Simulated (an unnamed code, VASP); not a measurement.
# Two plane-wave programs on WS2

```
S W
1.0
     3.21556    0.00000    0.00000
    -1.60778    2.78476    0.00000
     0.00000    0.00000   24.74000
S W
2 1
Cartesian
  1.6078 0.9283 7.5334
  1.6078 0.9283 10.6299
  0.0000 1.8565 9.0813
```

Alike in both runs: task single point; functional r2SCAN; k mesh 12 × 12 × 1; occupations gaussian, width 0.04 eV; no spin polarisation.

```csv
,VASP,unnamed code
version,VASP 6.6.1,unnamed code
potentials or method,"VASP PAW PBE potentials, release 64 (S, W_sv)","scalar-relativistic, plane waves, PAW"
plane-wave cutoff (eV),440,500
valence electrons in the cell,26,26
```

VASP gave:

```
gap on the k mesh at the Fermi level (eV) : 1.63
least direct gap on the mesh (eV)         : 1.78
rms of the force components (eV/Å)        : 0.005
```

Problem. Which values does the unnamed code return?

Solution. gap on the k mesh at the Fermi level (eV): 1.61; least direct gap on the mesh (eV): 1.78; rms of the force components (eV/Å): 0.005.

VASP's potentials were made for PBE, not for r2SCAN. The functional is the same, so the differences come from potentials, cutoffs and numerics. The unnamed code's warnings: xc potential rough in thin density.

Spin-orbit coupling is off throughout.

Cost of the runs:

|  | VASP | unnamed code |
| --- | --- | --- |
| wall time | not given | 14 s |
| run on | 1 core | 2 threads |
| processor | Intel Xeon 8259CL | Intel Xeon Platinum 8175M (Skylake/Cascade Lake) |
| launch command | `mpirun -np 1 vasp_std > vasp.out` | `dft run input.yaml --threads 2 --pin off --max-ram 5120MiB --backend cpu --events-out ev --progress --plain --runs-dir out` |

Each time is that of a single run on a shared host, so it is rough. A time includes anything else that the run computed. The unnamed code was a development build. These times show the scale of the cost.
